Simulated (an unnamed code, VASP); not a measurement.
## One calculation of ScAl2P3, two programs

```
Sc Al P
1.0
     3.67992    0.00000    0.00000
     0.00000    3.67992    0.00000
     0.00000    0.00000    8.43226
Sc Al P
1 2 3
Direct
  0.00000 0.00000 0.84953
  0.00000 0.00000 0.27919
  0.50000 0.50000 0.61585
  0.00000 0.00000 0.54873
  0.00000 0.50000 0.08459
  0.50000 0.00000 0.08459
```

Alike in both runs: functional PBE; k mesh 4 × 4 × 2; occupations gaussian, width 0.1 eV; no spin polarisation.

The unnamed code relaxed the structure, and its values are those at the end. VASP's run is a single point on that final structure, the one shown.

|  | VASP | unnamed code |
| --- | --- | --- |
| version | VASP 6.6.1 | unnamed code |
| potentials or method | VASP PAW PBE potentials, release 64 (Sc_sv, Al, P) | scalar-relativistic, plane waves, PAW |
| plane-wave cutoff (eV) | 520 | 420 |
| valence electrons in the cell | 32 | 32 |

|  | VASP | unnamed code | unnamed code less VASP |
| --- | --- | --- | --- |
| gap on the k mesh at the Fermi level (eV) | none | none | - |
| pressure (GPa) | 0.0 | 0.0 | +0.01 |
| rms of the force components (eV/Å) | 0.011 | 0.011 | +0.0002 |

A gap of «none» marks a metal or a gap that the smearing closes.

The k mesh is coarse, so the values compare programs but aren't converged.

Run times:

- unnamed code: 136 s of wall time on 1 thread of an Intel Xeon at 2.5 GHz (Skylake/Cascade Lake), started by `dft run input.yaml --threads 1 --pin off --max-ram 2560MiB --backend cpu --events-out ev --progress --plain --runs-dir out`.

Each run was timed once on a shared host, so it is rough. The unnamed code's time covers its whole relaxation, of 17 steps. The unnamed code was a development build. These times show the scale of the cost.
